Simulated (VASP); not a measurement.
# Pt (P-1) in VASP: a series of runs

The runs below take Pt through single point, with PBEsol.

All numbers are computed with VASP 6.6.1; they aren't measurements. Logs are shortened: lines on timing, memory, paths and dates and some standing lists are left out, and cuts for length are marked.

## 1. The cell of the first run

The typed cell holds 2 atoms: a = 2.761 Å, b = 2.753 Å, c = 4.792 Å, α = 89.86°, β = 89.62°, γ = 119.71°.

## 2. Single point, PBEsol

INCAR

```
SYSTEM = Pt
PREC     = Accurate       ! precision mode
ENCUT    = 500            ! plane-wave cutoff, eV
EDIFF    = 1E-6           ! SCF threshold, eV
ISMEAR   = -1             ! smearing method
SIGMA    = 0.15           ! smearing width, eV
LREAL    = .False.        ! projectors in reciprocal space
LASPH    = .True.         ! aspherical terms in the spheres
NELM     = 120            ! most SCF steps
ALGO     = Normal         ! electronic algorithm
ISIF     = 2              ! what is computed and relaxed
LWAVE    = .False.        ! write WAVECAR
LCHARG   = .False.        ! write CHGCAR
GGA      = PS             ! functional
NBANDS   = 17             ! bands
GGA_COMPAT= .False.
```

KPOINTS

```
regular mesh
0
Gamma
  14 14 7
  0 0 0
```

POSCAR

```
Pt
1.0
    2.7606660000      0.0092022200      0.0092022200
   -1.3723636433      2.3862058900      0.0033682467
    0.0159737800      0.0159737800      4.7921340000
Pt
2
Direct
    0.6666666667      0.3333333333      0.7500000000
    0.3333333333      0.6666666667      0.2500000000
```

Potentials or basis: VASP PAW PBE potentials, release 64 (Pt).

Command:

```
cat potpaw_PBE.64/Pt/POTCAR > POTCAR
mpirun -np 1 vasp_std > vasp.out
```

OUTCAR:

```text
SYSTEM = Pt
   PREC = Accurate
   ENCUT = 500
   EDIFF = 1E-6
   ISMEAR = -1
   LREAL = .False.
   LASPH = .True.
   NELM = 120
   ISIF = 2
   GGA = PS

 ion  position               nearest neighbor table
   1  0.667  0.333  0.750-   2 2.87   2 2.87   2 2.87   2 2.88   2 2.89   2 2.89
   2  0.333  0.667  0.250-   1 2.87   1 2.87   1 2.87   1 2.88   1 2.89   1 2.89

  LATTYP: Found a triclinic cell.
 ALAT       =     2.7686678139
 B/A-ratio  =     0.9942336287
 C/A-ratio  =     1.7308639273
 COS(alpha) =     0.0024512803
 COS(beta)  =     0.0090955495
 COS(gamma) =     0.5000083963

  Lattice vectors:

 A1 = (   1.3883023567,   2.3954081100,   0.0125704667)
 A2 = (  -1.3723636433,   2.3862058900,   0.0033682467)
 A3 = (   0.0159737800,   0.0159737800,   4.7921340000)

Analysis of symmetry for initial positions (statically):
=====================================================================
 Subroutine PRICEL returns:
 Original cell was already a primitive cell.

 Routine SETGRP: Setting up the symmetry group for a
 triclinic supercell.

 Subroutine GETGRP returns: Found  2 space group operations
 (whereof  2 operations were pure point group operations)
 out of a pool of  2 trial point group operations.

The static configuration has the point symmetry S_2 .

Analysis of symmetry for dynamics (positions and initial velocities):
=====================================================================
 Subroutine PRICEL returns:
 Original cell was already a primitive cell.

 Routine SETGRP: Setting up the symmetry group for a
 triclinic supercell.

 Subroutine GETGRP returns: Found  2 space group operations
 (whereof  2 operations were pure point group operations)
 out of a pool of  2 trial point group operations.

The dynamic configuration has the point symmetry S_2 .

 Subroutine INISYM returns: Found  2 space group operations
 (whereof  2 operations are pure point group operations),
 and found     1 'primitive' translations

----------------------------------------------------------------------------------------

                                     Primitive cell

  volume of cell :      31.6281

  direct lattice vectors                    reciprocal lattice vectors
     2.760666000  0.009202220  0.009202220     0.361544642  0.207935584 -0.001898267
    -1.372363643  2.386205890  0.003368247    -0.001389628  0.418278075 -0.001389628
     0.015973780  0.015973780  4.792134000    -0.000693289 -0.000693289  0.208679922

  length of vectors
     2.760696674  2.752702647  4.792187246     0.417079535  0.418282691  0.208682225

  position of ions in fractional coordinates (direct lattice)
     0.666666667  0.333333333  0.750000000
     0.333333333  0.666666667  0.250000000

  ion indices of the primitive-cell ions
   primitive index   ion index
                 1           1
                 2           2

----------------------------------------------------------------------------------------

 KPOINTS: regular mesh

Automatic generation of k-mesh.
 Grid dimensions read from file:
 generate k-points for:   14   14    7

 Generating k-lattice:

  Cartesian coordinates                     Fractional coordinates (reciprocal lattice)
     0.025824617  0.014852542 -0.000135591     0.071428571  0.000000000 -0.000000000
    -0.000099259  0.029877005 -0.000099259     0.000000000  0.071428571  0.000000000
    -0.000099041 -0.000099041  0.029811417     0.000000000 -0.000000000  0.142857143

  Length of vectors
     0.029791395  0.029877335  0.029811746

  Shift w.r.t. Gamma in fractional coordinates (k-lattice)
     0.000000000  0.000000000  0.000000000

 Subroutine IBZKPT returns following result:
 ===========================================

 Found    688 irreducible k-points:

 Following reciprocal coordinates:
            Coordinates               Weight
  0.000000  0.000000  0.000000      1.000000
  0.071429  0.000000 -0.000000      2.000000
  0.142857  0.000000 -0.000000      2.000000
  0.214286 -0.000000 -0.000000      2.000000
  0.285714  0.000000 -0.000000      2.000000
  0.357143 -0.000000 -0.000000      2.000000
[... 16 lines left out ...]
 -0.000000  0.142857  0.000000      2.000000
  0.071429  0.142857  0.000000      2.000000
 [... further k-points ...]
   k-points           NKPTS =    688   k-points in BZ     NKDIM =    688   number of bands    NBANDS=     17
   number of dos      NEDOS =    301   number of ions     NIONS =      2
   total plane-waves  NPLWV =  14400
   dimension x,y,z NGX =    20 NGY =   20 NGZ =   36
   dimension x,y,z NGXF=    40 NGYF=   40 NGZF=   72
   ions per type =               2
   NGX,Y,Z   is equivalent  to a cutoff of  12.04, 12.08, 12.49 a.u.
   NGXF,Y,Z  is equivalent  to a cutoff of  24.09, 24.16, 24.98 a.u.
 SYSTEM =  Pt
   PREC   = accura    normal or accurate (medium, high low for compatibility)
   ISTART =      0    job   : 0-new  1-cont  2-samecut
   ICHARG =      2    charge: 1-file 2-atom 10-const
   ISPIN  =      1    spin polarized calculation?
   LNONCOLLINEAR =      F non collinear calculations
   LSORBIT =      F    spin-orbit coupling
   LASPH  =      T    aspherical Exc in radial PAW
   ENCUT  =  500.0 eV  36.75 Ry    6.06 a.u.   5.03  5.02  8.74*2*pi/ulx,y,z
   NELM   =    120;   NELMIN=  2; NELMDL= -5     # of ELM steps
   EDIFF  = 0.1E-05   stopping-criterion for ELM
   LREAL  =      F    real-space projection
   EDIFFG = 0.1E-04   stopping-criterion for IOM
   NSW    =      0    number of steps for IOM
   IBRION =     -1    ionic relax: 0-MD 1-quasi-New 2-CG
   NFREE  =      0    steps in history (QN), initial steepest desc. (CG)
   ISIF   =      2    stress and relaxation
   ISYM   =      2    0-nonsym 1-usesym 2-fastsym
   POTIM  = 0.5000    time-step for ionic-motion
   TEBEG  =    0.0;   TEEND  =   0.0 temperature during run
   PSTRESS=    0.0 pullay stress
   NELECT =      20.0000    total number of electrons
   NUPDOWN=      -1.0000    fix difference up-down
   EMIN   =  10.00;   EMAX   =-10.00  energy-range for DOS
   EFERMI =   0.00;   METHOD = LEGACY
   ISMEAR =    -1;   SIGMA  =   0.15  broadening in eV -4-tet -1-fermi 0-gaus
   EFERMI_NEDOS =   21; number of points for ismear=-14 and -15
   IALGO  =     38    algorithm
   IMIX   =      4    mixing-type and parameters
     AMIX     =   0.40;   BMIX     =  1.00
     AMIX_MAG =   1.60;   BMIX_MAG =  1.00
  volume/ion in A,a.u.               =      15.81       106.72
  Fermi-wavevector in a.u.,A,eV,Ry     =   1.405165  2.655376 26.864534  1.974488
  Thomas-Fermi vector in A             =   2.527653
   LORBIT       =      0    0 simple, 1 ext, 2 COOP (PROOUT), +10 PAW based schemes
   GGA     = PS    functional components
   LHFCALC =     F    Hartree Fock is set to
   AEXX    =    0.0000 exact exchange contribution
   IVDW    =     0    specifies the selected vdW correction
   LEPSILON=     F    determine dielectric tensor
   LRPA    =     F    only Hartree local field effects (RPA)
 non-spin polarized calculation
  energy-cutoff  :      500.00
  volume of cell :       31.63
 maximum number of plane-waves:       827
   NGX = 11   NGY =  9   NGZ = 17

 number of electron      20.0000000 magnetization

 Free energy of the ion-electron system (eV)
  ---------------------------------------------------
  ext. energy  EPLUGINS =         0.00000000
  ---------------------------------------------------
  free energy    TOTEN  =       -13.88165808 eV

  energy without entropy =      -13.64874614  energy(sigma->0) =      -13.76520211

 E-fermi :  10.2016     XC(G=0): -13.3440

 val. band max:       10.1988679108   @ k =   0.5000   0.4286   0.2857
 cond. band min:      10.2024908534   @ k =  -0.0714  -0.4286   0.2857
 fundamental gap:      0.0036229427
 Fermi energy:        10.2016316222

 k-point     1 :       0.0000    0.0000    0.0000
  band No.  band energies     occupation
      1       0.4314      2.00000
      2       3.1047      2.00000
      3       6.2340      2.00000
      4       6.7170      2.00000
      5       6.8337      2.00000
      6       7.0855      2.00000
[... 9 lines left out ...]
     16      27.4588      0.00000
     17      31.1157      0.00000

 k-point     2 :       0.0714    0.0000   -0.0000
  band No.  band energies     occupation
      1       0.6148      2.00000
      2       3.2732      2.00000
      3       6.2114      2.00000
      4       6.7197      2.00000
      5       6.9681      2.00000
      6       7.0067      2.00000
[... 9 lines left out ...]
     16      27.6717      0.00000
     17      30.0616      0.00000

 k-point     3 :       0.1429    0.0000   -0.0000
  band No.  band energies     occupation
      1       1.1422      2.00000
      2       3.7246      2.00000
      3       6.0559      2.00000
      4       6.6696      2.00000
      5       7.0140      2.00000
      6       7.1761      2.00000
[... 9 lines left out ...]
     16      27.6675      0.00000
     17      28.7195      0.00000

 k-point     4 :       0.2143   -0.0000   -0.0000
  band No.  band energies     occupation
      1       1.9330      2.00000
      2       4.2153      2.00000
      3       5.9575      2.00000
      4       6.2499      2.00000
      5       6.4102      2.00000
      6       7.4944      2.00000
[... 9 lines left out ...]
     16      26.9566      0.00000
     17      28.3909      0.00000
[... 343 lines left out ...]
      1       0.6175      2.00000
      2       3.2770      2.00000
      3       6.2294      2.00000
      4       6.7937      2.00000
      5       6.8768      2.00000
      6       7.0886      2.00000
[... 9 lines left out ...]
     16      27.6937      0.00000
     17      30.1774      0.00000

 k-point    23 :      -0.0000    0.1429    0.0000
  band No.  band energies     occupation
      1       1.1475      2.00000
      2       3.7328      2.00000
      3       6.0764      2.00000
      4       6.7078      2.00000
      5       7.0248      2.00000
      6       7.1748      2.00000
[... 9 lines left out ...]
     16      27.6650      0.00000
     17      28.6484      0.00000

 k-point    24 :       0.0714    0.1429    0.0000
  band No.  band energies     occupation
      1       1.6428      2.00000
      2       4.1204      2.00000
      3       5.8756      2.00000
      4       6.5835      2.00000
      5       6.6084      2.00000
      6       7.0992      2.00000
[... 9 lines left out ...]
     16      27.3260      0.00000
     17      28.1409      0.00000

 [... further k-points ...]

------------------------ aborting loop because EDIFF is reached ----------------------------------------

  FORCE on cell =-STRESS in cart. coord.  units (eV):
  Direction    XX          YY          ZZ          XY          YZ          ZX
  --------------------------------------------------------------------------------------
  -------------------------------------------------------------------------------------
  Total       -1.9036744     -1.8991755     -2.3973986     -0.1391871     -0.0276312     -0.0276459
  in kB      -96.4340411    -96.2061374   -121.4445235     -7.0507716     -1.3997064     -1.4004532
  external PRESSURE =    -104.6949007 kB  Pullay stress =       0.0000000 kB

 VOLUME and BASIS-vectors are now :
 -----------------------------------------------------------------------------
  energy-cutoff  :      500.00
  volume of cell :       31.63
      direct lattice vectors                 reciprocal lattice vectors
     2.760666000  0.009202220  0.009202220     0.361544642  0.207935584 -0.001898267
    -1.372363643  2.386205890  0.003368247    -0.001389628  0.418278075 -0.001389628
     0.015973780  0.015973780  4.792134000    -0.000693289 -0.000693289  0.208679922

 POSITION                                       TOTAL-FORCE (eV/Angst)
 -----------------------------------------------------------------------------------
      1.39497      0.81352      3.60136         0.001977      0.000029     -0.000879
      0.00931      1.59786      1.20335        -0.001977     -0.000029      0.000879
 -----------------------------------------------------------------------------------
    total drift:                                0.000000     -0.000000      0.000000

  FREE ENERGIE OF THE ION-ELECTRON SYSTEM (eV)
  ---------------------------------------------------
  free  energy   TOTEN  =       -13.8816580849 eV

  energy  without entropy=      -13.6487461435  energy(sigma->0) =      -13.76520211
```

Wall time 4.5 min (1 thread of Oxide Virtual Turin-like, shared host); peak memory 0.35 GiB.

What came out:

| Quantity | Value |
| --- | --- |
| Free energy | -13.8817 eV |
| Pressure | -10.5 GPa |
| Band gap on the k mesh | zero (bands 10 and 11 overlap by 1.28 eV) |

Forces on the atoms (eV/Å):
```
Pt   0.002  0.000 -0.001
Pt  -0.002  0.000  0.001
```

Levels at points of the mesh, in eV from the Fermi level:
```csv
k point,band 6,band 7,band 8,band 9,band 10,band 11,band 12,band 13,band 14,band 15
"(0.00, 0.00, 0.00)",-3.12,-3.01,-1.83,-1.81,-0.81,-0.25,-0.23,4.61,15.09,15.64
"(0.50, 0.00, 0.00)",-2.98,-2.66,-0.01,0.28,0.48,2.20,3.65,7.14,8.72,9.38
"(0.00, 0.50, 0.00)",-2.95,-2.64,-0.02,0.29,0.49,2.22,3.69,7.19,8.75,9.43
"(0.50, 0.50, 0.00)",-2.91,-2.63,-0.03,0.30,0.50,2.24,3.73,7.24,8.78,9.47
```

Caveat: the cell stands under tension; the PAW data sets were made with another functional, which shifts forces and pressure a little; spin-orbit coupling is left out, which moves the levels of the heavy elements.

## 3. Single point, PBEsol

INCAR

```
SYSTEM = Pt
PREC = Accurate
ENCUT = 500
EDIFF = 1E-6
ISMEAR = -1
SIGMA = 0.15
LREAL = .FALSE.
LASPH = .TRUE.
NELM = 120
ALGO = Normal
ISIF = 2
LWAVE = .FALSE.
LCHARG = .FALSE.
GGA = PS
NBANDS = 17
GGA_COMPAT = .FALSE.
```

KPOINTS

```
regular mesh
0
G
  14 14 7
  0 0 0
```

POSCAR

```
Pt
1.0
    2.7606660000      0.0184044400      0.0184044400
   -1.3643942867      2.3816047800      0.0067364933
    0.0319475600      0.0319475600      4.7921340000
Pt
2
Direct
    0.6666666667      0.3333333333      0.7500000000
    0.3333333333      0.6666666667      0.2500000000
```

Potentials or basis: VASP PAW PBE potentials, release 64 (Pt).

Command:

```
cat potpaw_PBE.64/Pt/POTCAR > POTCAR
mpirun -np 1 vasp_std > vasp.out
```

It took 4.2 min on 1 thread of Oxide Virtual Turin-like, shared host; peak memory 0.35 GiB.

Results (log left out):

```yaml
Free_energy: -13.8799 eV
Pressure: -10.4 GPa
Largest_force: 0.004 eV/Å
Band_gap_on_the_k_mesh: zero (bands 10 and 11 overlap by 1.30 eV)
```

Forces on the atoms (eV/Å):
```
Pt   0.003  0.000 -0.003
Pt  -0.003  0.000  0.003
```

Stress tensor (GPa, compression positive):
```
 -9.60  -1.40  -0.27
 -1.40  -9.51  -0.27
 -0.27  -0.27 -12.09
```

Levels at points of the mesh, in eV from the Fermi level:
| k point | band 7 | band 8 | band 9 | band 10 | band 11 | band 12 | band 13 | band 14 |
| --- | --- | --- | --- | --- | --- | --- | --- | --- |
| (0.00, 0.00, 0.00) | -2.95 | -1.84 | -1.80 | -0.81 | -0.27 | -0.22 | 4.61 | 15.09 |
| (0.50, 0.00, 0.00) | -2.67 | 0.01 | 0.26 | 0.46 | 2.18 | 3.62 | 7.06 | 8.72 |
| (0.00, 0.50, 0.00) | -2.64 | -0.02 | 0.28 | 0.48 | 2.22 | 3.69 | 7.18 | 8.77 |
| (0.50, 0.50, 0.00) | -2.62 | -0.05 | 0.31 | 0.51 | 2.27 | 3.76 | 7.29 | 8.82 |

Caveat: the cell stands under tension; the PAW data sets were made with another functional, which shifts forces and pressure a little; spin-orbit coupling is left out, which moves the levels of the heavy elements.

## 4. Single point, PBEsol

INCAR

```
SYSTEM = Pt
  PREC = Accurate
  ENCUT = 500
  EDIFF = 1E-6
  ISMEAR = -1
  SIGMA = 0.15
  LREAL = .FALSE.
  LASPH = .TRUE.
  NELM = 120
  ALGO = Normal
  ISIF = 2
  LWAVE = .FALSE.
  LCHARG = .FALSE.
  GGA = PS
  NBANDS = 17
  GGA_COMPAT = .FALSE.
```

KPOINTS

```
Automatic mesh
0
G
  14 14 7
  0 0 0
```

POSCAR

```
Pt
1.0
    2.7606660000      0.0276066600      0.0276066600
   -1.3564249300      2.3770036700      0.0101047400
    0.0479213400      0.0479213400      4.7921340000
Pt
2
Direct
    0.6666666667      0.3333333333      0.7500000000
    0.3333333333      0.6666666667      0.2500000000
```

Command:

```
cat potpaw_PBE.64/Pt/POTCAR > POTCAR
mpirun -np 1 vasp_std > vasp.out
```

Wall time 5.3 min (1 thread of Oxide Virtual Turin-like, shared host); peak memory 0.35 GiB.

It converged, with:

```yaml
Free_energy: -13.8771 eV
Pressure: -10.3 GPa
Largest_force: 0.006 eV/Å
Band_gap_on_the_k_mesh: zero (bands 10 and 11 overlap by 1.31 eV)
```

Forces on the atoms (eV/Å):
```
Pt   0.003 -0.001 -0.006
Pt  -0.003  0.001  0.006
```

Stress tensor (GPa, compression positive):
```
 -9.54  -2.09  -0.40
 -2.09  -9.33  -0.40
 -0.40  -0.40 -12.00
```

Levels at points of the mesh, in eV from the Fermi level:
```
           k point  band 6  band 7  band 8  band 9  band 10  band 11  band 12  band 13  band 14  band 15
(0.00, 0.00, 0.00)   -3.23   -2.89   -1.84   -1.78    -0.81    -0.28    -0.21     4.62    15.09    15.65
(0.50, 0.00, 0.00)   -2.99   -2.69    0.02    0.25     0.45     2.16     3.58     6.97     8.73     9.27
(0.00, 0.50, 0.00)   -2.88   -2.64   -0.02    0.28     0.48     2.23     3.70     7.16     8.80     9.42
(0.50, 0.50, 0.00)   -2.79   -2.60   -0.07    0.33     0.52     2.29     3.80     7.34     8.86     9.57
```

Caveat: the cell stands under tension; the PAW data sets were made with another functional, which shifts forces and pressure a little; spin-orbit coupling is left out, which moves the levels of the heavy elements.

## 5. Summary

| cell | gap on the mesh (eV) | pressure (GPa) |
| --- | --- | --- |
| a = 2.761, b = 2.753, c = 4.792 Å, angles 89.9, 89.6, 119.7°, 2 atoms | none | -10.5 |
| a = 2.761, b = 2.745, c = 4.792 Å, angles 89.7, 89.2, 119.4°, 2 atoms | none | -10.4 |
| a = 2.761, b = 2.737, c = 4.793 Å, angles 89.6, 88.8, 119.1°, 2 atoms | none | -10.3 |

Alike in all rows: task single point; level PBEsol; potentials or basis VASP PAW PBE potentials, release 64 (Pt); no spin polarisation; k mesh 14 × 14 × 7; cutoff (eV) 500; smearing fermi-dirac 0.15 eV.

Caveats: the cell stands under tension; the PAW data sets were made with another functional, which shifts forces and pressure a little; spin-orbit coupling is left out, which moves the levels of the heavy elements.

Total energies depend on the potentials used, so only differences within one code and one set of settings carry meaning.
